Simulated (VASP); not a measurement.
# O (Fd-3m) in VASP: a series of runs

O is run at these levels: PBE, revPBE+D4, revPBE; tasks: single point.

All numbers are computed with VASP 6.6.1; they aren't measurements. Logs are shortened: lines on timing, memory, paths and dates and some standing lists are left out, and cuts for length are marked.

### 1 The cell of the first run

Symmetry: Fd-3m, No. 227, cubic system. The conventional cell has a = 4.342 Å, b = 4.342 Å, c = 4.342 Å, α = 90.00°, β = 90.00°, γ = 90.00°. O (site symmetry -43m) has 4 O at 1.88 Å within 2.5 Å.

### 2 Single point, PBE

INCAR

```
ALGO = Normal ; EDIFF = 1E-6
ENCUT = 600 ; GGA = PE
GGA_COMPAT = F ; ISIF = 2
ISMEAR = 1 ; LASPH = T
LCHARG = T ; LELF = T
LREAL = F ; LVHAR = T
LWAVE = F ; NBANDS = 13
NELM = 120 ; PREC = Accurate
SIGMA = 0.12
```

KPOINTS

```
k-points
0
Gamma
  10 10 10
```

POSCAR

```
O
1.0
    0.0000000000      2.1708564400      2.1708564400
    2.1708564400      0.0000000000      2.1708564400
    2.1708564400      2.1708564400      0.0000000000
O
2
Direct
    0.2500000000      0.2500000000      0.2500000000
    0.0000000000      0.0000000000      0.0000000000
```

Potentials or basis: VASP PAW PBE potentials, release 64 (O).

On the command line:

```sh
> cat potpaw_PBE.64/O/POTCAR > POTCAR
> mpirun -np 1 vasp_std > vasp.out
```

OUTCAR:

```text
EDIFF = 1E-6
   ENCUT = 600
   GGA = PE
   ISIF = 2
   ISMEAR = 1
   LASPH = T
   LREAL = F
   NELM = 120
   PREC = Accurate

 ion  position               nearest neighbor table
   1  0.250  0.250  0.250-   2 1.88   2 1.88   2 1.88   2 1.88
   2  0.000  0.000  0.000-   1 1.88   1 1.88   1 1.88   1 1.88

  LATTYP: Found a face centered cubic cell.
 ALAT       =     4.3417128800

  Lattice vectors:

 A1 = (   0.0000000000,   2.1708564400,   2.1708564400)
 A2 = (   2.1708564400,   0.0000000000,   2.1708564400)
 A3 = (   2.1708564400,   2.1708564400,   0.0000000000)

Analysis of symmetry for initial positions (statically):
=====================================================================
 Subroutine PRICEL returns:
 Original cell was already a primitive cell.

 Routine SETGRP: Setting up the symmetry group for a
 face centered cubic supercell.

 Subroutine GETGRP returns: Found 48 space group operations
 (whereof 24 operations were pure point group operations)
 out of a pool of 48 trial point group operations.

The static configuration has the point symmetry T_d .
 The point group associated with its full space group is O_h .

Analysis of symmetry for dynamics (positions and initial velocities):
=====================================================================
 Subroutine PRICEL returns:
 Original cell was already a primitive cell.

 Routine SETGRP: Setting up the symmetry group for a
 face centered cubic supercell.

 Subroutine GETGRP returns: Found 48 space group operations
 (whereof 24 operations were pure point group operations)
 out of a pool of 48 trial point group operations.

The dynamic configuration has the point symmetry T_d .
 The point group associated with its full space group is O_h .

 Subroutine INISYM returns: Found 48 space group operations
 (whereof 24 operations are pure point group operations),
 and found     1 'primitive' translations

----------------------------------------------------------------------------------------

                                     Primitive cell

  volume of cell :      20.4608

  direct lattice vectors                    reciprocal lattice vectors
     0.000000000  2.170856440  2.170856440    -0.230323844  0.230323844  0.230323844
     2.170856440  0.000000000  2.170856440     0.230323844 -0.230323844  0.230323844
     2.170856440  2.170856440  0.000000000     0.230323844  0.230323844 -0.230323844

  length of vectors
     3.070054619  3.070054619  3.070054619     0.398932600  0.398932600  0.398932600

  position of ions in fractional coordinates (direct lattice)
     0.250000000  0.250000000  0.250000000
     0.000000000  0.000000000  0.000000000

  ion indices of the primitive-cell ions
   primitive index   ion index
                 1           1
                 2           2

----------------------------------------------------------------------------------------

 KPOINTS: k-points

Automatic generation of k-mesh.
 Grid dimensions read from file:
 generate k-points for:   10   10   10

 Generating k-lattice:

  Cartesian coordinates                     Fractional coordinates (reciprocal lattice)
    -0.023032384  0.023032384  0.023032384     0.100000000  0.000000000  0.000000000
     0.023032384 -0.023032384  0.023032384     0.000000000  0.100000000  0.000000000
     0.023032384  0.023032384 -0.023032384     0.000000000  0.000000000  0.100000000

  Length of vectors
     0.039893260  0.039893260  0.039893260

  Shift w.r.t. Gamma in fractional coordinates (k-lattice)
     0.000000000  0.000000000  0.000000000

 Subroutine IBZKPT returns following result:
 ===========================================

 Found     47 irreducible k-points:

 Following reciprocal coordinates:
            Coordinates               Weight
  0.000000  0.000000  0.000000      1.000000
  0.100000  0.000000  0.000000      8.000000
  0.200000  0.000000  0.000000      8.000000
  0.300000  0.000000  0.000000      8.000000
  0.400000  0.000000  0.000000      8.000000
  0.500000  0.000000  0.000000      4.000000
[... 16 lines left out ...]
  0.300000  0.300000  0.000000      6.000000
  0.400000  0.300000  0.000000     24.000000
 [... further k-points ...]
   k-points           NKPTS =     47   k-points in BZ     NKDIM =     47   number of bands    NBANDS=     13
   number of dos      NEDOS =    301   number of ions     NIONS =      2
   total plane-waves  NPLWV =  21952
   dimension x,y,z NGX =    28 NGY =   28 NGZ =   28
   dimension x,y,z NGXF=    56 NGYF=   56 NGZF=   56
   ions per type =               2
   NGX,Y,Z   is equivalent  to a cutoff of  15.16, 15.16, 15.16 a.u.
   NGXF,Y,Z  is equivalent  to a cutoff of  30.32, 30.32, 30.32 a.u.
 SYSTEM =  unknown system
   PREC   = accura    normal or accurate (medium, high low for compatibility)
   ISTART =      0    job   : 0-new  1-cont  2-samecut
   ICHARG =      2    charge: 1-file 2-atom 10-const
   ISPIN  =      1    spin polarized calculation?
   LNONCOLLINEAR =      F non collinear calculations
   LSORBIT =      F    spin-orbit coupling
   LASPH  =      T    aspherical Exc in radial PAW
   ENCUT  =  600.0 eV  44.10 Ry    6.64 a.u.   6.13  6.13  6.13*2*pi/ulx,y,z
   NELM   =    120;   NELMIN=  2; NELMDL= -5     # of ELM steps
   EDIFF  = 0.1E-05   stopping-criterion for ELM
   LREAL  =      F    real-space projection
   EDIFFG = 0.1E-04   stopping-criterion for IOM
   NSW    =      0    number of steps for IOM
   IBRION =     -1    ionic relax: 0-MD 1-quasi-New 2-CG
   NFREE  =      0    steps in history (QN), initial steepest desc. (CG)
   ISIF   =      2    stress and relaxation
   ISYM   =      2    0-nonsym 1-usesym 2-fastsym
   POTIM  = 0.5000    time-step for ionic-motion
   TEBEG  =    0.0;   TEEND  =   0.0 temperature during run
   PSTRESS=    0.0 pullay stress
   NELECT =      12.0000    total number of electrons
   NUPDOWN=      -1.0000    fix difference up-down
   EMIN   =  10.00;   EMAX   =-10.00  energy-range for DOS
   EFERMI =   0.00;   METHOD = LEGACY
   ISMEAR =     1;   SIGMA  =   0.12  broadening in eV -4-tet -1-fermi 0-gaus
   EFERMI_NEDOS =   21; number of points for ismear=-14 and -15
   IALGO  =     38    algorithm
   IMIX   =      4    mixing-type and parameters
     AMIX     =   0.40;   BMIX     =  1.00
     AMIX_MAG =   1.60;   BMIX_MAG =  1.00
  volume/ion in A,a.u.               =      10.23        69.04
  Fermi-wavevector in a.u.,A,eV,Ry     =   1.370337  2.589562 25.549351  1.877824
  Thomas-Fermi vector in A             =   2.496132
   LORBIT       =      0    0 simple, 1 ext, 2 COOP (PROOUT), +10 PAW based schemes
   GGA     = PE    functional components
   LHFCALC =     F    Hartree Fock is set to
   AEXX    =    0.0000 exact exchange contribution
   IVDW    =     0    specifies the selected vdW correction
   LEPSILON=     F    determine dielectric tensor
   LRPA    =     F    only Hartree local field effects (RPA)
 non-spin polarized calculation
 Methfessel and Paxton  Order N= 1 SIGMA  =   0.12
  energy-cutoff  :      600.00
  volume of cell :       20.46
 maximum number of plane-waves:       701
 NGX is ok and might be reduce to    28

 number of electron      12.0000001 magnetization

 Free energy of the ion-electron system (eV)
  ---------------------------------------------------
  ext. energy  EPLUGINS =         0.00000000
  ---------------------------------------------------
  free energy    TOTEN  =        -6.17399895 eV

  energy without entropy =       -6.17368723  energy(sigma->0) =       -6.17389504

 E-fermi :   0.8777     XC(G=0): -10.1626

 val. band max:        0.8389207935   @ k =  -0.3000   0.2000   0.0000
 cond. band min:       0.8946974402   @ k =   0.2000   0.1000   0.0000
 fundamental gap:      0.0557766467
 Fermi energy:         0.8777422402

 k-point     1 :       0.0000    0.0000    0.0000
  band No.  band energies     occupation
      1     -20.9378      2.00000
      2     -12.5761      2.00000
      3      -3.0557      2.00000
      4      -3.0557      2.00000
      5      -3.0557      2.00000
      6       0.2004      2.00000
      7       0.2004      2.00000
      8       0.2004      2.00000
      9      10.8755      0.00000
     10      24.8393      0.00000
     11      24.8393      0.00000
     12      24.8393      0.00000
     13      25.2574      0.00000

 k-point     2 :       0.1000    0.0000    0.0000
  band No.  band energies     occupation
      1     -20.8162      2.00000
      2     -12.8133      2.00000
      3      -3.1794      2.00000
      4      -3.1794      2.00000
      5      -3.1593      2.00000
      6       0.3245      2.00000
      7       0.3437      2.00000
      8       0.3437      2.00000
      9      11.2029      0.00000
     10      23.3437      0.00000
     11      23.3437      0.00000
     12      23.5196      0.00000
     13      27.2013      0.00000

 k-point     3 :       0.2000    0.0000    0.0000
  band No.  band energies     occupation
      1     -20.4665      2.00000
      2     -13.4514      2.00000
      3      -3.4714      2.00000
      4      -3.4611      2.00000
      5      -3.4611      2.00000
      6       0.6715      2.03552
      7       0.6715      2.03552
      8       0.7364      2.07018
      9      12.0141      0.00000
     10      21.4848      0.00000
     11      22.1967      0.00000
     12      22.1967      0.00000
     13      28.4684      0.00000
[... 305 lines left out ...]
 k-point    23 :       0.3000    0.3000    0.0000
  band No.  band energies     occupation
      1     -19.5344      2.00000
      2     -14.8530      2.00000
      3      -4.6071      2.00000
      4      -4.6071      2.00000
      5      -1.8682      2.00000
      6      -0.8682      2.00000
      7       1.9877     -0.00000
      8       1.9877     -0.00000
      9      13.4625      0.00000
     10      16.1018      0.00000
     11      25.0318      0.00000
     12      25.0318      0.00000
     13      27.4270      0.00000

 k-point    24 :       0.4000    0.3000    0.0000
  band No.  band energies     occupation
      1     -19.0170      2.00000
      2     -15.5289      2.00000
      3      -5.0162      2.00000
      4      -4.7969      2.00000
      5      -1.7102      2.00000
      6      -0.7895      2.00000
      7       2.2298     -0.00000
      8       2.2798     -0.00000
      9      13.8841      0.00000
     10      15.4791      0.00000
     11      24.3684      0.00000
     12      24.4210      0.00000
     13      28.0329      0.00000

 [... further k-points ...]

------------------------ aborting loop because EDIFF is reached ----------------------------------------

  FORCE on cell =-STRESS in cart. coord.  units (eV):
  Direction    XX          YY          ZZ          XY          YZ          ZX
  --------------------------------------------------------------------------------------
  -------------------------------------------------------------------------------------
  Total        0.6917744      0.6917744      0.6917744      0.0000000     -0.0000000      0.0000000
  in kB       54.1691139     54.1691139     54.1691139      0.0000000     -0.0000000      0.0000000
  external PRESSURE =      54.1691139 kB  Pullay stress =       0.0000000 kB

 VOLUME and BASIS-vectors are now :
 -----------------------------------------------------------------------------
  energy-cutoff  :      600.00
  volume of cell :       20.46
      direct lattice vectors                 reciprocal lattice vectors
     0.000000000  2.170856440  2.170856440    -0.230323844  0.230323844  0.230323844
     2.170856440  0.000000000  2.170856440     0.230323844 -0.230323844  0.230323844
     2.170856440  2.170856440  0.000000000     0.230323844  0.230323844 -0.230323844

 POSITION                                       TOTAL-FORCE (eV/Angst)
 -----------------------------------------------------------------------------------
      1.08543      1.08543      1.08543        -0.000000     -0.000000     -0.000000
      0.00000      0.00000      0.00000         0.000000      0.000000      0.000000
 -----------------------------------------------------------------------------------
    total drift:                                0.000000      0.000000      0.000000

  FREE ENERGIE OF THE ION-ELECTRON SYSTEM (eV)
  ---------------------------------------------------
  free  energy   TOTEN  =        -6.1739989491 eV

  energy  without entropy=       -6.1736872346  energy(sigma->0) =       -6.17389504
```

It took 19 s on 1 thread of Intel Xeon Platinum 8259CL at 2.50GHz (Skylake/Cascade Lake), shared host; peak memory 0.15 GiB.

What came out:

- Free energy: -6.1740 eV
- Pressure: 5.4 GPa
- Band gap on the k mesh: zero (bands 6 and 7 overlap by 1.13 eV)

Caveat: the cell stands under pressure.

### 3 Single point, revPBE+D4

INCAR

```
ALGO = Normal
EDIFF = 1E-6
ENCUT = 600
GGA = RE
GGA_COMPAT = F
ISIF = 2
ISMEAR = 0
IVDW = 13
LASPH = T
LCHARG = F
LREAL = F
LWAVE = F
NBANDS = 13
NELM = 120
PREC = Accurate
SIGMA = 0.1
```

KPOINTS is that of step 2.

POSCAR is that of step 2.

Potentials or basis: VASP PAW PBE potentials, release 64 (O).

On the command line:

```sh
> cat potpaw_PBE.64/O/POTCAR > POTCAR
> mpirun -np 1 vasp_std > vasp.out
```

Wall time 23 s (1 thread of Intel Xeon Platinum 8259CL at 2.50GHz (Skylake/Cascade Lake), shared host); peak memory 0.15 GiB.

The run converged. Its results:

| Property | Result |
| --- | --- |
| Free energy | -5.9586 eV |
| Pressure | 5.9 GPa |
| Band gap on the k mesh | zero (bands 6 and 7 overlap by 1.13 eV) |
| Dispersion energy per atom | -0.204 eV |

Levels at points of the mesh, in eV from the Fermi level:
```tsv
k point	band 2	band 3	band 4	band 5	band 6	band 7	band 8	band 9	band 10	band 11
(0.00, 0.00, 0.00)	-13.58	-3.95	-3.95	-3.95	-0.68	-0.68	-0.68	10.31	24.22	24.22
(0.50, 0.00, 0.00)	-16.46	-5.19	-4.92	-4.92	0.45	0.45	1.24	13.85	16.56	20.57
(0.50, 0.50, 0.00)	-18.35	-6.04	-6.04	-2.22	-2.22	1.81	1.81	13.83	13.83	24.14
```

Caveat: the cell stands under pressure; the PAW data sets were made with another functional, which shifts forces and pressure a little.

### 4 Single point, PBE

INCAR

```
SYSTEM = O
ALGO = Normal
EDIFF = 1E-6
ENCUT = 600
GGA = PE
GGA_COMPAT = .FALSE.
ISIF = 2
ISMEAR = -5
LASPH = .TRUE.
LCHARG = .TRUE.
LELF = .TRUE.
LREAL = .FALSE.
LVHAR = .TRUE.
LWAVE = .FALSE.
NBANDS = 13
NELM = 120
PREC = Accurate
SIGMA = 0.1
```

KPOINTS

```
k-points
0
G
  10 10 10
  0 0 0
```

POSCAR is that of step 3.

On the command line:

```sh
> cat potpaw_PBE.64/O/POTCAR > POTCAR
> mpirun -np 1 vasp_std > vasp.out
```

Run time: 16 s. Hardware: 1 thread of Intel Xeon Platinum 8259CL at 2.50GHz (Skylake/Cascade Lake), shared host; peak memory 0.15 GiB.

The run converged. Its results:

```
Free energy            : -6.1747 eV
Pressure               : 5.5 GPa
Band gap on the k mesh : zero (bands 6 and 7 overlap by 1.13 eV)
```

Levels at points of the mesh, in eV from the Fermi level:
| k point | band 2 | band 3 | band 4 | band 5 | band 6 | band 7 | band 8 | band 9 | band 10 | band 11 |
| --- | --- | --- | --- | --- | --- | --- | --- | --- | --- | --- |
| (0.00, 0.00, 0.00) | -13.45 | -3.93 | -3.93 | -3.93 | -0.67 | -0.67 | -0.67 | 10.00 | 23.96 | 23.96 |
| (0.50, 0.00, 0.00) | -16.35 | -5.20 | -4.90 | -4.90 | 0.46 | 0.46 | 1.25 | 13.54 | 16.24 | 20.36 |
| (0.50, 0.50, 0.00) | -18.24 | -6.03 | -6.03 | -2.23 | -2.23 | 1.82 | 1.82 | 13.53 | 13.53 | 23.88 |

Caveat: the cell stands under pressure; tetrahedron occupations give inexact forces and stress in metals.

### 5 Single point, revPBE

INCAR

```
PREC     = Accurate       # precision mode
ENCUT    = 600            # plane-wave cutoff, eV
EDIFF    = 1E-6           # SCF threshold, eV
ISMEAR   = 0              # smearing method
SIGMA    = 0.27211386245988 # smearing width, eV
LREAL    = False          # projectors in reciprocal space
LASPH    = True           # aspherical terms in the spheres
NELM     = 120            # most SCF steps
ALGO     = Normal         # electronic algorithm
ISIF     = 2              # what is computed and relaxed
LWAVE    = False          # write WAVECAR
LCHARG   = False          # write CHGCAR
GGA      = RE             # functional
NBANDS   = 13             # bands
GGA_COMPAT= False
```

KPOINTS

```
Automatic mesh
0
Gamma
  10 10 10
```

POSCAR is that of step 4.

On the command line:

```sh
> cat potpaw_PBE.64/O/POTCAR > POTCAR
> mpirun -np 1 vasp_std > vasp.out
```

Run time: 16 s. Hardware: 1 thread of Intel Xeon Platinum 8259CL at 2.50GHz (Skylake/Cascade Lake), shared host; peak memory 0.15 GiB.

The run converged. Its results:

| Item | Value |
| --- | --- |
| Free energy | -5.5746 eV |
| Pressure | 8.7 GPa |
| Band gap on the k mesh | zero (bands 6 and 7 overlap by 1.13 eV) |

Levels at points of the mesh, in eV from the Fermi level:
```tsv
k point	band 4	band 5	band 6	band 7	band 8	band 9
(0.00, 0.00, 0.00)	-3.97	-3.97	-0.70	-0.70	-0.70	10.30
(0.50, 0.00, 0.00)	-4.94	-4.94	0.43	0.43	1.22	13.84
(0.50, 0.50, 0.00)	-6.06	-2.24	-2.24	1.79	1.79	13.81
```

Caveat: the cell stands under pressure; so wide a smearing shifts energies and pressures; the PAW data sets were made with another functional, which shifts forces and pressure a little.

### 6 Overview

```csv
level,smearing,gap on the mesh (eV),pressure (GPa)
PBE,methfessel-paxton 0.12 eV,none,5.4
revPBE+D4,gaussian 0.1 eV,none,5.9
PBE,tetrahedron,none,5.5
revPBE,gaussian 0.272114 eV,none,8.7
```

Alike in all rows: task single point; potentials or basis VASP PAW PBE potentials, release 64 (O); no spin polarisation; cell as given; k mesh 10 × 10 × 10; cutoff (eV) 600.

The pressure there spans 5.4 GPa (PBE) to 8.7 GPa (revPBE); a positive pressure means that this level wants a larger cell, a negative one a smaller.

Caveats: the cell stands under pressure; the PAW data sets were made with another functional, which shifts forces and pressure a little (at least some runs); tetrahedron occupations give inexact forces and stress in metals (at least some runs); so wide a smearing shifts energies and pressures (at least some runs).

Total energies depend on the potentials used, so only differences within one code and one set of settings carry meaning.

The gap in the log of VASP goes by the Fermi energy; the results here count the filled bands.